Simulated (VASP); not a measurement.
# SnSe in VASP: a series of runs

SnSe is run at these levels: PBE; tasks: single point.

All numbers are computed with VASP 6.6.1; they aren't measurements. Logs are shortened: lines on timing, memory, paths and dates and some standing lists are left out, and cuts for length are marked.

## Step 1: The cell of the first run

The cell holds a slab with vacuum, 4 atoms: a = 4.387 Å, b = 4.387 Å, c = 11.580 Å, α = 90.00°, β = 90.00°, γ = 90.00°.

## Step 2: Single point, PBE (strained)

File INCAR:

```
SYSTEM = SnSe
PREC = Accurate
ENCUT = 520
EDIFF = 1E-7
ISMEAR = 0
SIGMA = 0.02
LREAL = .FALSE.
LASPH = .TRUE.
NELM = 100
ALGO = Normal
ISIF = 2
LWAVE = .FALSE.
LCHARG = .FALSE.
GGA = PE
NBANDS = 28
```

File KPOINTS:

```
Automatic mesh
0
G
  6 6 4
  0 0 0
```

File POSCAR:

```
SnSe
1.0
    4.3867182658      0.0000000000      0.0000000000
    0.0000000000      4.3867182658      0.0000000000
    0.0000000000      0.0000000000     11.5804526697
Sn Se
2 2
Direct
    0.5000000000      0.0000000000      0.3598931310
    0.0000000000      0.5000000000      0.6401068690
    0.5000000000      0.0000000000      0.6308838368
    0.0000000000      0.5000000000      0.3691161632
```

Potentials or basis: VASP PAW PBE potentials, release 64 (Sn_d, Se).

On the command line:

```console
> cat potpaw_PBE.64/Sn_d/POTCAR potpaw_PBE.64/Se/POTCAR > POTCAR
> mpirun -np 1 vasp_std > vasp.out
```

OUTCAR:

```text
SYSTEM = SnSe
   PREC = Accurate
   ENCUT = 520
   EDIFF = 1E-7
   ISMEAR = 0
   LREAL = .FALSE.
   LASPH = .TRUE.
   NELM = 100
   ISIF = 2
   GGA = PE

 ion  position               nearest neighbor table
   1  0.500  0.000  0.360-   4 3.10   4 3.10   4 3.10   4 3.10   3 3.14
   2  0.000  0.500  0.640-   3 3.10   3 3.10   3 3.10   3 3.10   4 3.14
   3  0.500  0.000  0.631-   2 3.10   2 3.10   2 3.10   2 3.10   1 3.14
   4  0.000  0.500  0.369-   1 3.10   1 3.10   1 3.10   1 3.10   2 3.14

  LATTYP: Found a simple tetragonal cell.
 ALAT       =     4.3867182658
 C/A-ratio  =     2.6398897691

  Lattice vectors:

 A1 = (   4.3867182658,   0.0000000000,   0.0000000000)
 A2 = (   0.0000000000,   4.3867182658,   0.0000000000)
 A3 = (   0.0000000000,   0.0000000000,  11.5804526697)

Analysis of symmetry for initial positions (statically):
=====================================================================
 Subroutine PRICEL returns:
 Original cell was already a primitive cell.

 Routine SETGRP: Setting up the symmetry group for a
 simple tetragonal supercell.

 Subroutine GETGRP returns: Found 16 space group operations
 (whereof  8 operations were pure point group operations)
 out of a pool of 16 trial point group operations.

The static configuration has the point symmetry D_2d.
 The point group associated with its full space group is D_4h.

Analysis of symmetry for dynamics (positions and initial velocities):
=====================================================================
 Subroutine PRICEL returns:
 Original cell was already a primitive cell.

 Routine SETGRP: Setting up the symmetry group for a
 simple tetragonal supercell.

 Subroutine GETGRP returns: Found 16 space group operations
 (whereof  8 operations were pure point group operations)
 out of a pool of 16 trial point group operations.

The dynamic configuration has the point symmetry D_2d.
 The point group associated with its full space group is D_4h.

 Subroutine INISYM returns: Found 16 space group operations
 (whereof  8 operations are pure point group operations),
 and found     1 'primitive' translations

----------------------------------------------------------------------------------------

                                     Primitive cell

  volume of cell :     222.8461

  direct lattice vectors                    reciprocal lattice vectors
     4.386718266  0.000000000  0.000000000     0.227960844  0.000000000  0.000000000
     0.000000000  4.386718266  0.000000000     0.000000000  0.227960844  0.000000000
     0.000000000  0.000000000 11.580452670     0.000000000  0.000000000  0.086352410

  length of vectors
     4.386718266  4.386718266 11.580452670     0.227960844  0.227960844  0.086352410

  position of ions in fractional coordinates (direct lattice)
     0.500000000  0.000000000  0.359893131
     0.000000000  0.500000000  0.640106869
     0.500000000  0.000000000  0.630883837
     0.000000000  0.500000000  0.369116163

  ion indices of the primitive-cell ions
   primitive index   ion index
                 1           1
                 2           2
                 3           3
                 4           4

----------------------------------------------------------------------------------------

 KPOINTS: Automatic mesh

Automatic generation of k-mesh.
 Grid dimensions read from file:
 generate k-points for:    6    6    4

 Generating k-lattice:

  Cartesian coordinates                     Fractional coordinates (reciprocal lattice)
     0.037993474  0.000000000  0.000000000     0.166666667  0.000000000  0.000000000
     0.000000000  0.037993474  0.000000000     0.000000000  0.166666667  0.000000000
     0.000000000  0.000000000  0.021588103     0.000000000  0.000000000  0.250000000

  Length of vectors
     0.037993474  0.037993474  0.021588103

  Shift w.r.t. Gamma in fractional coordinates (k-lattice)
     0.000000000  0.000000000  0.000000000

 Subroutine IBZKPT returns following result:
 ===========================================

 Found     30 irreducible k-points:

 Following reciprocal coordinates:
            Coordinates               Weight
  0.000000  0.000000  0.000000      1.000000
  0.166667  0.000000  0.000000      4.000000
  0.333333  0.000000  0.000000      4.000000
  0.500000  0.000000  0.000000      2.000000
  0.166667  0.166667  0.000000      4.000000
  0.333333  0.166667  0.000000      8.000000
[... 16 lines left out ...]
  0.333333  0.000000  0.500000      4.000000
  0.500000  0.000000  0.500000      2.000000
 [... further k-points ...]
   k-points           NKPTS =     30   k-points in BZ     NKDIM =     30   number of bands    NBANDS=     28
   number of dos      NEDOS =    301   number of ions     NIONS =      4
   total plane-waves  NPLWV = 116640
   dimension x,y,z NGX =    36 NGY =   36 NGZ =   90
   dimension x,y,z NGXF=    72 NGYF=   72 NGZF=  180
   ions per type =               2   2
   NGX,Y,Z   is equivalent  to a cutoff of  13.64, 13.64, 12.92 a.u.
   NGXF,Y,Z  is equivalent  to a cutoff of  27.29, 27.29, 25.84 a.u.
 SYSTEM =  SnSe
   PREC   = accura    normal or accurate (medium, high low for compatibility)
   ISTART =      0    job   : 0-new  1-cont  2-samecut
   ICHARG =      2    charge: 1-file 2-atom 10-const
   ISPIN  =      1    spin polarized calculation?
   LNONCOLLINEAR =      F non collinear calculations
   LSORBIT =      F    spin-orbit coupling
   LASPH  =      T    aspherical Exc in radial PAW
   ENCUT  =  520.0 eV  38.22 Ry    6.18 a.u.   8.16  8.16 21.53*2*pi/ulx,y,z
   NELM   =    100;   NELMIN=  2; NELMDL= -5     # of ELM steps
   EDIFF  = 0.1E-06   stopping-criterion for ELM
   LREAL  =      F    real-space projection
   EDIFFG = 0.1E-05   stopping-criterion for IOM
   NSW    =      0    number of steps for IOM
   IBRION =     -1    ionic relax: 0-MD 1-quasi-New 2-CG
   NFREE  =      0    steps in history (QN), initial steepest desc. (CG)
   ISIF   =      2    stress and relaxation
   ISYM   =      2    0-nonsym 1-usesym 2-fastsym
   POTIM  = 0.5000    time-step for ionic-motion
   TEBEG  =    0.0;   TEEND  =   0.0 temperature during run
   PSTRESS=    0.0 pullay stress
   NELECT =      40.0000    total number of electrons
   NUPDOWN=      -1.0000    fix difference up-down
   EMIN   =  10.00;   EMAX   =-10.00  energy-range for DOS
   EFERMI =   0.00;   METHOD = LEGACY
   ISMEAR =     0;   SIGMA  =   0.02  broadening in eV -4-tet -1-fermi 0-gaus
   EFERMI_NEDOS =   21; number of points for ismear=-14 and -15
   IALGO  =     38    algorithm
   IMIX   =      4    mixing-type and parameters
     AMIX     =   0.40;   BMIX     =  1.00
     AMIX_MAG =   1.60;   BMIX_MAG =  1.00
  volume/ion in A,a.u.               =      55.71       375.96
  Fermi-wavevector in a.u.,A,eV,Ry     =   0.923478  1.745120 11.603203  0.852811
  Thomas-Fermi vector in A             =   2.049119
   LORBIT       =      0    0 simple, 1 ext, 2 COOP (PROOUT), +10 PAW based schemes
   GGA     = PE    functional components
   LHFCALC =     F    Hartree Fock is set to
   AEXX    =    0.0000 exact exchange contribution
   IVDW    =     0    specifies the selected vdW correction
   LEPSILON=     F    determine dielectric tensor
   LRPA    =     F    only Hartree local field effects (RPA)
 non-spin polarized calculation
 Gauss-broadening in eV      SIGMA  =   0.02
  energy-cutoff  :      520.00
  volume of cell :      222.85
 maximum number of plane-waves:      6055
 NGX is ok and might be reduce to    36
   NGX = 17   NGY = 17   NGZ = 43

 number of electron      39.9999993 magnetization

 Free energy of the ion-electron system (eV)
  ---------------------------------------------------
  ext. energy  EPLUGINS =         0.00000000
  ---------------------------------------------------
  free energy    TOTEN  =       -15.72055049 eV

  energy without entropy =      -15.72055049  energy(sigma->0) =      -15.72055049

 E-fermi :   0.3620     XC(G=0):  -5.8533

 val. band max:        0.2188733061   @ k =   0.5000   0.0000   0.0000
 cond. band min:       1.3401106335   @ k =   0.5000   0.0000   0.5000
 fundamental gap:      1.1212373274
 Fermi energy:         0.3620476665

 k-point     1 :       0.0000    0.0000    0.0000
  band No.  band energies     occupation
      1     -21.2172      2.00000
      2     -21.2110      2.00000
      3     -21.1991      2.00000
      4     -21.1991      2.00000
      5     -21.1947      2.00000
      6     -21.1947      2.00000
[... 20 lines left out ...]
     27       5.2432      0.00000
     28       5.2432      0.00000

 k-point     2 :       0.1667    0.0000    0.0000
  band No.  band energies     occupation
      1     -21.2157      2.00000
      2     -21.2104      2.00000
      3     -21.1994      2.00000
      4     -21.1988      2.00000
      5     -21.1955      2.00000
      6     -21.1950      2.00000
[... 20 lines left out ...]
     27       4.4253      0.00000
     28       5.5195      0.00000

 k-point     3 :       0.3333    0.0000    0.0000
  band No.  band energies     occupation
      1     -21.2127      2.00000
      2     -21.2096      2.00000
      3     -21.1996      2.00000
      4     -21.1979      2.00000
      5     -21.1975      2.00000
      6     -21.1957      2.00000
[... 20 lines left out ...]
     27       4.7122      0.00000
     28       6.4633      0.00000

 k-point     4 :       0.5000    0.0000    0.0000
  band No.  band energies     occupation
      1     -21.2102      2.00000
      2     -21.2102      2.00000
      3     -21.1991      2.00000
      4     -21.1991      2.00000
      5     -21.1968      2.00000
      6     -21.1968      2.00000
[... 578 lines left out ...]
     27       4.6988      0.00000
     28       5.5297      0.00000

 k-point    23 :       0.3333    0.0000    0.5000
  band No.  band energies     occupation
      1     -21.2127      2.00000
      2     -21.2096      2.00000
      3     -21.1996      2.00000
      4     -21.1979      2.00000
      5     -21.1974      2.00000
      6     -21.1957      2.00000
[... 20 lines left out ...]
     27       5.1732      0.00000
     28       6.0762      0.00000

 k-point    24 :       0.5000    0.0000    0.5000
  band No.  band energies     occupation
      1     -21.2102      2.00000
      2     -21.2102      2.00000
      3     -21.1991      2.00000
      4     -21.1991      2.00000
      5     -21.1968      2.00000
      6     -21.1968      2.00000
[... 20 lines left out ...]
     27       5.9781      0.00000
     28       5.9781      0.00000

 [... further k-points ...]

------------------------ aborting loop because EDIFF is reached ----------------------------------------

  FORCE on cell =-STRESS in cart. coord.  units (eV):
  Direction    XX          YY          ZZ          XY          YZ          ZX
  --------------------------------------------------------------------------------------
  -------------------------------------------------------------------------------------
  Total       -3.2382200     -3.2382200     -5.2580811      0.0000000      0.0000000      0.0000000
  in kB      -23.2815508    -23.2815508    -37.8035726      0.0000000      0.0000000      0.0000000
  external PRESSURE =     -28.1222248 kB  Pullay stress =       0.0000000 kB

 VOLUME and BASIS-vectors are now :
 -----------------------------------------------------------------------------
  energy-cutoff  :      520.00
  volume of cell :      222.85
      direct lattice vectors                 reciprocal lattice vectors
     4.386718266  0.000000000  0.000000000     0.227960844  0.000000000  0.000000000
     0.000000000  4.386718266  0.000000000     0.000000000  0.227960844  0.000000000
     0.000000000  0.000000000 11.580452670     0.000000000  0.000000000  0.086352410

 POSITION                                       TOTAL-FORCE (eV/Angst)
 -----------------------------------------------------------------------------------
      2.19336      0.00000      4.16773         0.000000      0.000000      0.973823
      0.00000      2.19336      7.41273        -0.000000      0.000000     -0.973823
      2.19336      0.00000      7.30592         0.000000     -0.000000     -0.682344
      0.00000      2.19336      4.27453         0.000000      0.000000      0.682344
 -----------------------------------------------------------------------------------
    total drift:                                0.000000      0.000000      0.000000

  FREE ENERGIE OF THE ION-ELECTRON SYSTEM (eV)
  ---------------------------------------------------
  free  energy   TOTEN  =       -15.7205504930 eV

  energy  without entropy=      -15.7205504930  energy(sigma->0) =      -15.72055049
```

Wall time 2.2 min (1 thread of AMD EPYC 9R45 (Zen 5), shared host); peak memory 0.4 GiB.

Results:

```yaml
Free_energy: -15.7206 eV
Largest_force: 0.974 eV/Å
Band_gap_on_the_k_mesh: 1.12 eV, indirect (the least direct gap lies 1.2 meV higher)
```

Forces in eV/Å, atoms in the order of the input:
```
Sn   0.000  0.000  0.974
Sn   0.000  0.000 -0.974
Se   0.000  0.000 -0.682
Se   0.000  0.000  0.682
```

Caveat: the cell differs from its parent crystal (strained); spin-orbit coupling is left out, which moves the levels of the heavy elements.

## Step 3: Single point, PBE (one atom moved)

File INCAR:

```
SYSTEM = SnSe
PREC = Accurate ; ENCUT = 520
EDIFF = 1E-6 ; ISMEAR = 0
SIGMA = 0.02 ; LREAL = .False.
LASPH = .True. ; NELM = 100
ALGO = Normal ; ISIF = 2
LWAVE = .False. ; LCHARG = .True.
GGA = PE ; LELF = .True.
LVHAR = .True. ; NBANDS = 28
```

File KPOINTS:

```
regular mesh
0
Gamma
  6 6 4
  0 0 0
```

File POSCAR:

```
SnSe
1.0
    4.2853274191      0.0000000000      0.0000000000
    0.0000000000      4.2853274191      0.0000000000
    0.0000000000      0.0000000000     10.9906921300
Sn Se
2 2
Direct
    0.5000000000      0.0000000000      0.3722291100
    0.0000000000      0.5000000000      0.6277708900
    0.5000000000      0.0000000000      0.6160394900
    0.0160897857      0.5047814316      0.3790381630
```

Potentials or basis: VASP PAW PBE potentials, release 64 (Sn_d, Se).

On the command line:

```console
> cat potpaw_PBE.64/Sn_d/POTCAR potpaw_PBE.64/Se/POTCAR > POTCAR
> mpirun -np 1 vasp_std > vasp.out
```

Run time: 3.7 min. Hardware: 1 thread of AMD EPYC 9R45 (Zen 5), shared host; peak memory 0.49 GiB.

Results (log left out):

```yaml
Free_energy: -16.2511 eV
Largest_force: 0.324 eV/Å
Band_gap_on_the_k_mesh: 1.51 eV, indirect (least direct gap 1.55 eV)
```

Forces in eV/Å, atoms in the order of the input:
```
Sn   0.013  0.004 -0.209
Sn  -0.019 -0.006 -0.138
Se   0.099  0.030  0.307
Se  -0.092 -0.028  0.040
```

Levels at points of the mesh, in eV from the valence-band top:
```
           k point  band 18  band 19  band 20  band 21  band 22  band 23
(0.00, 0.00, 0.00)    -1.67    -1.66    -0.28     1.68     3.63     3.85
(0.50, 0.00, 0.00)    -1.37    -0.20    -0.05     1.53     1.60     2.05
(0.00, 0.50, 0.00)    -1.40    -0.19    -0.05     1.52     1.60     2.10
(0.50, 0.50, 0.00)    -3.16    -1.63    -1.61     3.54     3.75     4.73
(0.00, 0.00, 0.50)    -1.67    -1.66    -0.29     1.51     3.85     4.53
(0.50, 0.00, 0.50)    -1.37    -0.20    -0.05     1.53     1.61     2.05
(0.00, 0.50, 0.50)    -1.40    -0.19    -0.05     1.52     1.60     2.10
(0.50, 0.50, 0.50)    -3.16    -1.63    -1.61     3.50     3.71     4.78
```

Caveat: the cell differs from its parent crystal (one atom moved); spin-orbit coupling is left out, which moves the levels of the heavy elements.
